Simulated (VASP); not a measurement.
# Mg33S31 (a cell with a defect) in VASP: a series of runs

Mg33S31 (a cell with a defect) is run at these levels: PBEsol; tasks: relaxation of the atoms.

Program: VASP 6.6.1. These are calculated values, not measurements. Logs are shortened: lines on timing, memory, paths and dates and some standing lists are left out, and cuts for length are marked.

## 1. The cell of the first run

The cell holds a defect, 64 atoms: a = 10.364 Å, b = 10.364 Å, c = 10.364 Å, α = 90.00°, β = 90.00°, γ = 90.00°.

## 2. Relaxation of the atoms, PBEsol

Input file INCAR:

```
SYSTEM = Mg33S31
PREC = Accurate ; ENCUT = 450
EDIFF = 1E-7 ; ISMEAR = -1
SIGMA = 0.05 ; LREAL = Auto
LASPH = .True. ; NELM = 120
ALGO = Normal ; ISIF = 2
LWAVE = .False. ; LCHARG = .False.
GGA = PS ; IBRION = 2
NSW = 100 ; EDIFFG = -0.03
NELECT = 250.0 ; ISYM = -1
GGA_COMPAT = .False. ; NELMIN = 4
KPAR = 1
```

Input file KPOINTS:

```
explicit points
1
Reciprocal
  0.25000000   0.25000000   0.25000000 1
```

Input file POSCAR:

```
Mg33S31
1.0
   10.3639610000      0.0000000000      0.0000000000
    0.0000000000     10.3639610000      0.0000000000
    0.0000000000      0.0000000000     10.3639610000
S Mg
31 33
Direct
    0.2471920000      0.0005480000      0.9978400000
    0.2490270000      0.9982380000      0.5001330000
    0.2527830000      0.4985260000      0.0020790000
    0.7458110000      0.9969570000      0.0003220000
    0.7482060000      0.9993020000      0.4987550000
    0.7513560000      0.4994890000      0.9994690000
    0.7483030000      0.5006540000      0.4994120000
    0.9958020000      0.2506730000      0.0005660000
    0.9968880000      0.2487070000      0.5017510000
    0.0025610000      0.7479110000      0.9998180000
    0.0023970000      0.7483920000      0.4997290000
    0.5009520000      0.2455070000      0.9997250000
    0.4984630000      0.2495490000      0.5009790000
    0.5003540000      0.7482210000      0.0020240000
    0.4993420000      0.7509680000      0.5012010000
    0.9995130000      0.9990860000      0.2524380000
    0.9984590000      0.9983720000      0.7502960000
    0.9993540000      0.5018770000      0.2497090000
    0.0010830000      0.4997660000      0.7510770000
    0.5002350000      0.9988450000      0.2489460000
    0.4977170000      0.0013590000      0.7472500000
    0.5027030000      0.4995510000      0.2497520000
    0.4972970000      0.4972990000      0.7500240000
    0.2483860000      0.2516430000      0.2516370000
    0.2512120000      0.2491080000      0.7510340000
    0.2472980000      0.7527110000      0.2503790000
    0.2523020000      0.7487040000      0.7472340000
    0.7458360000      0.2465290000      0.2483760000
    0.7480010000      0.2541730000      0.7478660000
    0.7520150000      0.7473010000      0.2519190000
    0.7477030000      0.7520230000      0.7535660000
    0.2509510000      0.4996590000      0.4950290000
    0.9964720000      0.0033960000      0.9999430000
    0.0013050000      0.0018940000      0.4984350000
    0.0012860000      0.5013100000      0.9974210000
    0.9967070000      0.5014260000      0.4992630000
    0.4999690000      0.9991230000      0.0035340000
    0.5007520000      0.9990890000      0.4999030000
    0.5002360000      0.5014650000      0.0029720000
    0.5039070000      0.4978710000      0.5033310000
    0.2514000000      0.2484500000      0.0025110000
    0.2504850000      0.2510400000      0.4984990000
    0.2503310000      0.7515700000      0.0018930000
    0.2482680000      0.7490110000      0.4998850000
    0.7551050000      0.2442310000      0.0031460000
    0.7499700000      0.2535590000      0.5019500000
    0.7475030000      0.7493700000      0.0013270000
    0.7475490000      0.7483380000      0.5014800000
    0.2497430000      0.9969870000      0.2524520000
    0.2513190000      0.9996460000      0.7508180000
    0.2482240000      0.5002520000      0.2520090000
    0.2494660000      0.5009880000      0.7508030000
    0.7541880000      0.0007970000      0.2498850000
    0.7498040000      0.0012230000      0.7499980000
    0.7482800000      0.5024930000      0.2477850000
    0.7486800000      0.4992890000      0.7517180000
    0.0019460000      0.2485610000      0.2518360000
    0.0036190000      0.2502500000      0.7494100000
    0.9994450000      0.7473870000      0.2480240000
    0.0002640000      0.7458650000      0.7458980000
    0.4992750000      0.2477200000      0.2508230000
    0.5008770000      0.2501570000      0.7495900000
    0.4995790000      0.7523390000      0.2480170000
    0.5023770000      0.7503540000      0.7496190000
```

Potentials or basis: VASP PAW PBE potentials, release 64 (S, Mg).

Command:

```sh
$ cat potpaw_PBE.64/S/POTCAR potpaw_PBE.64/Mg/POTCAR > POTCAR
$ mpirun -np 4 vasp_std > vasp.out
```

OUTCAR:

```text
SYSTEM = Mg33S31
   PREC = Accurate
   ENCUT = 450
   EDIFF = 1E-7
   ISMEAR = -1
   LREAL = Auto
   LASPH = .True.
   NELM = 120
   ISIF = 2
   GGA = PS
   IBRION = 2
   NSW = 100
   EDIFFG = -0.03
   NELECT = 250.0
   ISYM = -1
   NELMIN = 4

 ion  position               nearest neighbor table
   1  0.247  0.001  0.998-  50 2.56  41 2.57  43 2.58  33 2.60  37 2.62  49 2.64
   2  0.249  0.998  0.500-  49 2.57  34 2.57  44 2.58  50 2.60  38 2.61  42 2.62
   3  0.253  0.499  0.002-  39 2.56  51 2.59  41 2.59  52 2.60  35 2.61  43 2.62
   4  0.746  0.997  0.000-  37 2.55  45 2.56  47 2.57  53 2.59  54 2.60  33 2.60
   5  0.748  0.999  0.499-  38 2.56  53 2.58  48 2.60  54 2.60  34 2.62  46 2.64
   6  0.751  0.499  0.999-  56 2.57  55 2.57  47 2.59  35 2.59  39 2.60  45 2.65
[... 45 lines left out ...]
                            61 3.64  58 3.65  34 3.65
  43  0.250  0.752  0.002-  10 2.57  26 2.58   1 2.58  14 2.59   3 2.62  27 2.64  63 3.63  49 3.63
                            59 3.64  37 3.64
  44  0.248  0.749  0.500-  11 2.55  27 2.56   2 2.58  32 2.58  26 2.59  15 2.60  60 3.62  49 3.63
                            51 3.64  52 3.66
  45  0.755  0.244  0.003-   8 2.50  28 2.54   4 2.56  12 2.63   6 2.65  29 2.65  33 3.53  53 3.59
                            57 3.63  54 3.64
  46  0.750  0.254  0.502-  29 2.55   9 2.56   7 2.56  13 2.61  28 2.63   5 2.64  40 3.59  36 3.62
                            56 3.63  62 3.64
  47  0.748  0.749  0.001-  14 2.56   4 2.57  31 2.57   6 2.59  30 2.60  10 2.64  55 3.62  63 3.62
                            39 3.63  64 3.64  37 3.64  59 3.65
  48  0.748  0.748  0.501-   7 2.57  15 2.57  30 2.59   5 2.60  31 2.61  11 2.64  64 3.62  40 3.62
                            36 3.64  60 3.64  38 3.65
  49  0.250  0.997  0.252-  26 2.53   2 2.57  16 2.59  20 2.60   1 2.64  24 2.64  34 3.62  63 3.62
                            44 3.63  43 3.63  38 3.65
  50  0.251  1.000  0.751-  21 2.55   1 2.56  25 2.59   2 2.60  27 2.60  17 2.62  58 3.65
  51  0.248  0.500  0.252-  32 2.52  24 2.58  18 2.58   3 2.59  26 2.62  22 2.64  42 3.63  59 3.63
                            44 3.64  57 3.65  36 3.66
  52  0.249  0.501  0.751-  27 2.57  23 2.57  19 2.57   3 2.60  25 2.61  32 2.65  60 3.62  35 3.63
                            58 3.64  44 3.66
  53  0.754  0.001  0.250-  16 2.54  28 2.55   5 2.58   4 2.59  30 2.63  20 2.63  45 3.59  33 3.61
                            57 3.63  34 3.63  59 3.65
  54  0.750  0.001  0.750-  17 2.58  31 2.58   4 2.60   5 2.60  21 2.61  29 2.62  45 3.64  33 3.64
                            62 3.65  64 3.65
  55  0.748  0.502  0.248-  30 2.54  22 2.55   6 2.57  18 2.60   7 2.61  28 2.65  39 3.61  47 3.62
                            59 3.64  63 3.65
  56  0.749  0.499  0.752-  29 2.54   6 2.57  23 2.61   7 2.61  19 2.62  31 2.62  40 3.61  46 3.63
                            62 3.64  64 3.65  60 3.65  35 3.65
  57  0.002  0.249  0.252-  24 2.55  16 2.59   9 2.59   8 2.61  18 2.63  28 2.65  34 3.61  42 3.63
                            53 3.63  45 3.63  33 3.64  51 3.65  41 3.66
  58  0.004  0.250  0.749-  25 2.57   9 2.57  19 2.59   8 2.60  17 2.61  29 2.65  52 3.64  33 3.65
                            42 3.65  50 3.65  35 3.66
  59  0.999  0.747  0.248-  18 2.54  30 2.56  26 2.57  10 2.57  11 2.61  16 2.61  51 3.63  55 3.64
                            35 3.64  43 3.64  36 3.64  47 3.65  53 3.65
  60  0.000  0.746  0.746-  19 2.55  11 2.55  27 2.61  17 2.62  31 2.62  10 2.63  36 3.60  44 3.62
                            52 3.62  35 3.64  48 3.64  56 3.65
  61  0.499  0.248  0.251-  28 2.56  20 2.58  13 2.59  24 2.60  12 2.60  22 2.61  37 3.63  41 3.64
                            42 3.64  38 3.65
  62  0.501  0.250  0.750-  29 2.56  23 2.56  13 2.58  21 2.58  25 2.59  12 2.59  40 3.62  46 3.64
                            56 3.64  54 3.65
  63  0.500  0.752  0.248-  14 2.55  20 2.55  26 2.61  30 2.62  22 2.62  15 2.62  37 3.60  49 3.62
                            47 3.62  43 3.63  39 3.63  55 3.65  38 3.65
[... 39 lines left out ...]
   IMIX   =      4    mixing-type and parameters
     AMIX     =   0.40;   BMIX     =  1.00
     AMIX_MAG =   1.60;   BMIX_MAG =  1.00
  volume/ion in A,a.u.               =      17.39       117.38
  Fermi-wavevector in a.u.,A,eV,Ry     =   0.995090  1.880448 13.472547  0.990204
  Thomas-Fermi vector in A             =   2.127086
   LORBIT       =      0    0 simple, 1 ext, 2 COOP (PROOUT), +10 PAW based schemes
   GGA     = PS    functional components
   LHFCALC =     F    Hartree Fock is set to
   AEXX    =    0.0000 exact exchange contribution
   IVDW    =     0    specifies the selected vdW correction
   LEPSILON=     F    determine dielectric tensor
   LRPA    =     F    only Hartree local field effects (RPA)
 conjugate gradient relaxation of ions
 non-spin polarized calculation
  energy-cutoff  :      450.00
  volume of cell :     1113.21
 maximum number of plane-waves:     24159
 NGX is ok and might be reduce to    72

--------------------------------------- Ionic step        1  -------------------------------------------

 number of electron     249.9999994 magnetization

 Free energy of the ion-electron system (eV)
  ---------------------------------------------------
  ext. energy  EPLUGINS =         0.00000000
  ---------------------------------------------------
  free energy    TOTEN  =      -290.50729771 eV

  energy without entropy =     -290.50729696  energy(sigma->0) =     -290.50729733

------------------------ aborting loop because EDIFF is reached ----------------------------------------

  FORCE on cell =-STRESS in cart. coord.  units (eV):
  Direction    XX          YY          ZZ          XY          YZ          ZX
  --------------------------------------------------------------------------------------
  -------------------------------------------------------------------------------------
  Total      -12.8266306    -12.5019995    -12.5861248     -1.6943157     -1.7650079     -1.7057705
  in kB      -18.4606020    -17.9933799    -18.1144564     -2.4385273     -2.5402703     -2.4550134
  external PRESSURE =     -18.1894794 kB  Pullay stress =       0.0000000 kB
[... 275 lines left out ...]
  FREE ENERGIE OF THE ION-ELECTRON SYSTEM (eV)
  ---------------------------------------------------
  free  energy   TOTEN  =      -292.6834076363 eV

  energy  without entropy=     -292.6834076358  energy(sigma->0) =     -292.68340764

[... ionic steps 4 to 8 ...]

--------------------------------------- Ionic step        9  -------------------------------------------

 number of electron     249.9999982 magnetization

------------------------ aborting loop because EDIFF is reached ----------------------------------------
[... 191 lines left out ...]
--------------------------------------- Ionic step       11  -------------------------------------------

 number of electron     249.9999980 magnetization

 Free energy of the ion-electron system (eV)
  ---------------------------------------------------
  ext. energy  EPLUGINS =         0.00000000
  ---------------------------------------------------
  free energy    TOTEN  =      -292.80096378 eV

  energy without entropy =     -292.80096378  energy(sigma->0) =     -292.80096378

 E-fermi :   5.1301     XC(G=0):  -9.8378

 val. band max:        3.9809527002   @ k =   0.2500   0.2500   0.2500
 cond. band min:       6.2893032479   @ k =   0.2500   0.2500   0.2500
 fundamental gap:      2.3083505477
 Fermi energy:         5.1301172525

 k-point     1 :       0.2500    0.2500    0.2500
  band No.  band energies     occupation
      1      -8.8411      2.00000
      2      -8.5232      2.00000
      3      -8.5225      2.00000
      4      -8.3861      2.00000
      5      -8.1641      2.00000
      6      -8.1633      2.00000
[... 129 lines left out ...]
    136       8.3623      0.00000
    137       8.4055      0.00000
 [bands above 137 left out]

------------------------ aborting loop because EDIFF is reached ----------------------------------------

  FORCE on cell =-STRESS in cart. coord.  units (eV):
  Direction    XX          YY          ZZ          XY          YZ          ZX
  --------------------------------------------------------------------------------------
  -------------------------------------------------------------------------------------
  Total      -11.5275875    -11.5260860    -11.5187757     -1.8895140     -1.8889219     -1.8412877
  in kB      -16.5909670    -16.5888060    -16.5782847     -2.7194644     -2.7186123     -2.6500553
  external PRESSURE =     -16.5860192 kB  Pullay stress =       0.0000000 kB
[... 79 lines left out ...]
  FREE ENERGIE OF THE ION-ELECTRON SYSTEM (eV)
  ---------------------------------------------------
  free  energy   TOTEN  =      -292.8009637777 eV

  energy  without entropy=     -292.8009637773  energy(sigma->0) =     -292.80096378

 reached required accuracy - stopping structural energy minimisation
```

It took 9.8 min on 4 MPI ranks of Intel Xeon 6975P-C (Granite Rapids), shared host; peak memory 0.35 GiB.

What came out:

```
Free energy                  : -292.8010 eV
Energy gained by relaxing    : 35.8 meV/atom
Ionic steps                  : 11
Largest force after relaxing : 0.025 eV/Å
```

Forces in eV/Å, atoms in the order of the input:
```
S    0.005 -0.001 -0.001
S    0.000  0.001 -0.003
S   -0.005  0.003  0.004
S    0.006  0.005  0.000
S   -0.001 -0.007 -0.001
S   -0.005  0.009 -0.002
S    0.007 -0.003  0.001
S   -0.007 -0.001  0.002
S    0.003  0.002 -0.001
S   -0.001 -0.001  0.010
S    0.008 -0.010  0.008
S   -0.006  0.003 -0.002
S   -0.008  0.008  0.000
S    0.003  0.004  0.001
S   -0.004 -0.003  0.002
S   -0.003  0.001  0.002
S    0.000  0.001  0.002
S    0.008 -0.001  0.015
S    0.004  0.001 -0.001
S   -0.002 -0.001 -0.002
S   -0.001 -0.001  0.001
S   -0.004 -0.001  0.001
S   -0.010 -0.001 -0.011
S   -0.002  0.003  0.005
S   -0.007  0.006 -0.005
S    0.001 -0.006  0.007
S   -0.006 -0.012 -0.008
S   -0.002 -0.002 -0.005
S   -0.009  0.000 -0.004
S    0.000 -0.001 -0.003
S   -0.004 -0.005 -0.002
Mg   0.008  0.003 -0.005
Mg   0.022 -0.006  0.007
Mg   0.006 -0.001 -0.001
Mg  -0.007 -0.003  0.006
Mg   0.007 -0.003  0.006
Mg   0.007  0.005  0.001
Mg  -0.001  0.002  0.003
Mg  -0.006  0.005 -0.011
Mg  -0.002  0.004 -0.004
Mg  -0.003  0.003 -0.008
Mg   0.008  0.005  0.000
Mg  -0.001 -0.004  0.004
Mg   0.002 -0.009  0.003
Mg  -0.007  0.024 -0.001
Mg   0.007 -0.005 -0.001
Mg  -0.002  0.003 -0.006
Mg   0.005 -0.003 -0.011
Mg   0.000 -0.001  0.002
Mg   0.007  0.002 -0.004
Mg   0.000 -0.005 -0.001
Mg   0.002 -0.001 -0.014
Mg  -0.008  0.001  0.008
Mg   0.003 -0.011 -0.005
Mg   0.004  0.003  0.002
Mg   0.009 -0.008  0.000
Mg  -0.002 -0.004 -0.006
Mg  -0.008  0.000  0.001
Mg  -0.006  0.012  0.004
Mg  -0.010  0.009  0.016
Mg   0.011 -0.006 -0.002
Mg   0.002 -0.007  0.007
Mg   0.000  0.007 -0.003
Mg  -0.002  0.002  0.005
```

The path:
```
step  energy change (eV)  largest force (eV/Å)  pressure (GPa)
   1              0.0000                2.8017           -1.82
   2             -1.6295                1.3386           -1.85
   3             -2.1761                0.4607           -1.65
   4             -2.1796                0.4281           -1.68
   5             -2.2556                0.2005           -1.68
   6             -2.2689                0.4144           -1.67
   7             -2.2850                0.0953           -1.67
   8             -2.2855                0.1325           -1.66
   9             -2.2910                0.0646           -1.66
  10             -2.2926                0.0363           -1.66
  11             -2.2937                0.0252           -1.66
```

Final structure:
```
S Mg
1.0
    10.36396    0.00000    0.00000
     0.00000   10.36396    0.00000
     0.00000    0.00000   10.36396
S Mg
31 33
Direct
  0.24963 0.99967 0.00030
  0.24979 0.99982 0.50019
  0.25012 0.49959 0.99973
  0.74956 0.99938 0.00023
  0.74965 0.99992 0.50021
  0.74998 0.49940 0.00032
  0.75025 0.49989 0.50019
  0.00128 0.25086 0.00024
  0.00431 0.25437 0.50034
  0.00110 0.74844 0.99977
  0.00396 0.74552 0.49976
  0.49885 0.25064 0.00049
  0.49526 0.25411 0.50050
  0.49856 0.74812 0.00030
  0.49485 0.74471 0.50028
  0.00102 0.99963 0.25122
  0.00096 0.99962 0.74881
  0.00429 0.49958 0.25439
  0.00419 0.49960 0.74561
  0.49849 0.99959 0.25160
  0.49860 0.99966 0.74905
  0.49501 0.49955 0.25523
  0.49538 0.49962 0.74594
  0.24972 0.25455 0.25522
  0.25006 0.25390 0.74617
  0.24966 0.74515 0.25462
  0.24996 0.74524 0.74560
  0.74975 0.25090 0.25167
  0.75006 0.25104 0.74923
  0.74972 0.74839 0.25161
  0.74995 0.74869 0.74911
  0.25104 0.49986 0.49901
  0.99805 0.99975 0.99988
  0.99674 0.99999 0.49999
  0.99730 0.49963 0.99984
  0.97688 0.49983 0.49990
  0.50056 0.99924 0.00029
  0.50246 0.99936 0.50030
  0.50288 0.49928 0.00061
  0.52406 0.49939 0.50098
  0.25004 0.24679 0.00080
  0.24930 0.22623 0.50077
  0.24988 0.75249 0.99982
  0.24932 0.77347 0.50032
  0.75017 0.24781 0.00050
  0.74977 0.24716 0.50044
  0.74986 0.75044 0.00043
  0.74937 0.75269 0.50062
  0.24966 0.99990 0.24746
  0.24968 0.99949 0.75313
  0.24933 0.49983 0.22597
  0.24968 0.49963 0.77320
  0.74995 0.99961 0.24897
  0.74964 0.00006 0.75144
  0.74978 0.49951 0.24745
  0.74954 0.50001 0.75312
  0.99923 0.24915 0.24990
  0.99950 0.24896 0.75084
  0.99915 0.74995 0.24904
  0.99954 0.75009 0.75019
  0.50009 0.24897 0.24986
  0.50062 0.24915 0.75104
  0.50038 0.75009 0.24978
  0.50048 0.75012 0.75072
```

Caveat: the cell carries a net charge on a neutralising background, which shifts energy and pressure; the cell is charged against a uniform background, so pressure and absolute levels hang on convention; the PAW data sets were made with another functional, which shifts forces and pressure a little.

(Part 1 of 2 ends here.)
